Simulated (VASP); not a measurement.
Wanted: the native input for a VASP 6.6.1 run.

```
Task                   : single point
Functional             : PBEsol
Potentials or basis    : VASP PAW PBE potentials, release 64 (Ni, O)
Cutoff                 : 600 eV
k mesh                 : 9 × 9 × 9
Occupations            : gaussian, width 0.05 eV
Spin                   : collinear spin, antiferromagnetic start
Starting moments       : [0.33, -0.33, 0.0, 0.0] μB
Hubbard terms          : Ni d U = 5.5 eV
Dipole correction      : no
Further INCAR settings : ALGO = Normal; EDIFF = 1e-06; NBANDS = 28
```

The structure of NiO lies in POSCAR:

```
NiO
1.0
    0.0000000000      2.0913095100      2.0913095100
    2.0913095100      0.0000000000      2.0913095100
    4.1826190200      4.1826190200      0.0000000000
Ni O
2 2
Direct
    0.0000000000      0.0000000000      0.0000000000
    0.0000000000      0.0000000000      0.5000000000
    0.5000000000      0.5000000000      0.2500000000
    0.5000000000      0.5000000000      0.7500000000
```

These files were run (other wordings do the same):

INCAR

```
SYSTEM = NiO
PREC = Accurate
ENCUT = 600
EDIFF = 1E-6
ISMEAR = 0
SIGMA = 0.05
LREAL = .False.
LASPH = .True.
NELM = 200
ALGO = Normal
ISIF = 2
LWAVE = .False.
LCHARG = .True.
ISPIN = 2
MAGMOM = 0.33 -0.33 0 0
LORBIT = 11
LMAXMIX = 4
LDAU = .True.
LDAUTYPE = 2
LDAUL = 2 -1
LDAUU = 5.5 0
LDAUJ = 0 0
LDAUPRINT = 1
GGA = PS
LELF = .True.
LVHAR = .True.
NBANDS = 28
GGA_COMPAT = .False.
```

KPOINTS

```
regular mesh
0
Gamma
  9 9 9
  0 0 0
```

Potentials or basis: VASP PAW PBE potentials, release 64 (Ni, O).

Command:

```console
$ cat potpaw_PBE.64/Ni/POTCAR potpaw_PBE.64/O/POTCAR > POTCAR
$ mpirun -np 1 vasp_std > vasp.out
```

It gave:

```yaml
Pressure: -10.1 GPa
Band_gap_on_the_k_mesh: 3.16 eV
Net_moment: 0.00 μB per cell
Site_moments: Ni +1.70, -1.70; O +0.00 μB
Valence_electrons_inside_the_program's_atomic_spheres: Ni 9.02; O 4.98
```

Caveat: the cell stands under tension; the PAW data sets were made with another functional, which shifts forces and pressure a little; an odd mesh through Γ misses points on the zone boundary, where band edges can lie.

Wall time 5.8 min on 1 thread of Oxide Virtual Turin-like Processor, with other jobs on the host, peak memory 0.26 GiB.
